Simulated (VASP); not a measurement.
Here is a VASP 6.6.1 calculation.

File INCAR:

```
SYSTEM = Lu
ALGO = Normal
EDIFF = 1E-6
ENCUT = 600
GGA = PE
GGA_COMPAT = .FALSE.
ISIF = 2
ISMEAR = -1
LASPH = .TRUE.
LCHARG = .FALSE.
LREAL = .FALSE.
LWAVE = .FALSE.
NBANDS = 58
NELM = 120
PREC = Accurate
SIGMA = 0.1
```

KPOINTS

```
k-points
0
G
  2 2 2
  0 0 0
```

POSCAR

```
Lu
1.0
    4.8748506600      0.0000000000      0.0000000000
    0.0000000000      4.8748506600      0.0000000000
    0.0000000000      0.0000000000      4.8748506600
Lu
4
Direct
    0.5000000000      0.5000000000      0.0000000000
    0.0000000000      0.0000000000      0.0000000000
    0.5000000000      0.0000000000      0.5000000000
    0.0000000000      0.5000000000      0.5000000000
```

Potentials or basis: VASP PAW PBE potentials, release 64 (Lu).

Launch:

```console
$ cat potpaw_PBE.64/Lu/POTCAR > POTCAR
$ mpirun -np 1 vasp_std > vasp.out
```

(1) What does it give for the pressure?

(2) Predict the band gap on the k mesh.

Answers

(1) 2.8 GPa.

(2) zero (bands 50 and 51 overlap by 1.25 eV).

Caveat: the k points lie up to 0.64 Å⁻¹ apart, too coarse for converged energies and pressures of a metal; spin-orbit coupling is left out, which moves the levels of the heavy elements.

The PBE single point behind this (4 atoms in its input) took 69 s of wall time on one MPI rank of Intel Xeon (Emerald Rapids). The host was shared, so the time is rough.
